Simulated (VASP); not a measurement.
Input of a VASP 6.6.1 run:

INCAR

```
SYSTEM = NbTe2
ALGO = Normal
DIPOL = 0.5 0.5 0.291
EDIFF = 1E-6
ENCUT = 400
GGA = PE
GGA_COMPAT = .FALSE.
IDIPOL = 3
ISIF = 2
ISMEAR = 0
ISPIN = 2
LASPH = .TRUE.
LCHARG = .FALSE.
LDIPOL = .TRUE.
LMAXMIX = 4
LORBIT = 11
LREAL = .FALSE.
LWAVE = .FALSE.
MAGMOM = 0.48 0 0
NBANDS = 24
NELM = 200
NELMDL = -8
PREC = Accurate
SIGMA = 0.2
```

KPOINTS

```
k-points
0
G
  12 12 1
  0 0 0
```

Contents of POSCAR:

```
NbTe2
1.0
    3.6910033675     -0.0000002887      0.0000000000
   -1.8455014338      3.1965028261      0.0000000000
    0.0000000000      0.0000000000     30.9606580000
Nb Te
1 2
Direct
    0.0000000000      0.0000000000      0.2909440000
    0.6666666667      0.3333333333      0.2312100000
    0.6666666667      0.3333333333      0.3506780000
```

Potentials or basis: VASP PAW PBE potentials, release 64 (Nb_sv, Te).

Launch:

```sh
$ cat potpaw_PBE.64/Nb_sv/POTCAR potpaw_PBE.64/Te/POTCAR > POTCAR
$ mpirun -np 1 vasp_std > vasp.out
```

(1) Predict the largest force.

(2) Predict the net moment.

Results:

(1) 0.049 eV/Å.

(2) 0.00 μB per cell.

The PBE single point behind this (3 atoms in its input) took 12 min (wall time) on one MPI rank of virtual AMD Turin. The host was shared, so the time is rough.
